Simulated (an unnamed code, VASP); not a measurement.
One calculation of Na2Y, two programs

File INCAR:

```
PREC     = Accurate       # precision mode
ENCUT    = 600            # plane-wave cutoff, eV
EDIFF    = 1E-6           # SCF threshold, eV
ISMEAR   = 0              # smearing method
SIGMA    = 0.1            # smearing width, eV
LREAL    = False          # projectors in reciprocal space
LASPH    = True           # aspherical terms in the spheres
NELM     = 100            # most SCF steps
ALGO     = Normal         # electronic algorithm
ISIF     = 3              # what is computed and relaxed
LWAVE    = False          # write WAVECAR
LCHARG   = False          # write CHGCAR
GGA      = PE             # functional
IBRION   = 2              # ionic algorithm
NSW      = 90             # ionic steps
EDIFFG   = -0.04          # ionic threshold
```

The input KPOINTS:

```
Automatic mesh
0
Gamma
  6 6 6
```

File POSCAR:

```
Na2Y
1.0
   -1.5796306721      3.0994098289      5.2037878583
    1.5796306721     -3.0994098289      5.2037878583
    1.5796306721      3.0994098289     -5.2037878583
Na Y
2 1
Direct
    0.6744050577      0.1744050577      0.5000000000
    0.3255949423      0.8255949423      0.5000000000
    0.0000000000      0.0000000000      0.0000000000
```

Input for the unnamed code:

```yaml
crystal:
  lattice:
    - [-1.5796306721, 3.0994098289, 5.2037878583]
    - [1.5796306721, -3.0994098289, 5.2037878583]
    - [1.5796306721, 3.0994098289, -5.2037878583]
  atoms:
    - { symbol: Na, position: [0.6744050577, 0.1744050577, 0.5] }
    - { symbol: Na, position: [0.3255949423, 0.8255949423, 0.5] }
    - { symbol: "Y", position: [0.0, 0.0, 0.0] }
basis:
  ecutwfc: 420
kpoints:
  mp_grid: { grid: [6, 6, 6] }
hamiltonian:
  xc: pbe
scf:
  occupations: { method: gaussian, width: 0.1 }
  lower_state_search: "off"
output:
  forces: true
  stress: true
  eigenvalues: true
relax:
  adjacent_minimum: "off"
  f_tol: 0.04
  max_steps: 70
  cell: { stress_tol: 0.4 }
```

Alike in both runs: task relaxation of cell and atoms; functional PBE; k mesh 6 × 6 × 6; occupations gaussian, width 0.1 eV; no spin polarisation.

```csv
,VASP,unnamed code
version,VASP 6.6.1,unnamed code
potentials or method,"VASP PAW PBE potentials, release 64 (Na_pv, Y_sv)","scalar-relativistic, plane waves, PAW"
plane-wave cutoff (eV),600,420
valence electrons in the cell,25,29
```

|  | VASP | unnamed code | unnamed code less VASP |
| --- | --- | --- | --- |
| gap on the k mesh at the Fermi level, each at its own relaxed structure (eV) | none | none | - |
| relaxed volume (Å³/atom) | 35.17 | 35.16 | -0.015 |
| relaxed length of the cell vector where the two differ most in proportion (Å) | 6.254 | 6.248 | -0.0059 |

A gap of «none» marks a metal or a gap that the smearing closes. VASP's potentials hold 25 valence electrons a cell and the unnamed code's 29, so a difference there can come from the potentials and not from the codes.

The k mesh is coarse, so the values compare programs but aren't converged.

Time and hardware:

|  | unnamed code | VASP |
| --- | --- | --- |
| wall time | 5.9 s | not given |
| run on | 1 thread | 1 core |
| processor | AMD EPYC 9B45 (Zen 5) | Intel Xeon 6975P-C (Granite Rapids) |
| launch command | `dft run input.yaml --threads 1 --pin off --max-ram 2560MiB --backend cpu --events-out ev --progress --plain --runs-dir out` | `mpirun -np 1 vasp_std > vasp.out` |

Each run was timed once on a shared host, so it is rough. The unnamed code's time covers its whole relaxation, of 4 steps. The unnamed code was a development build. These times show the scale of the cost.
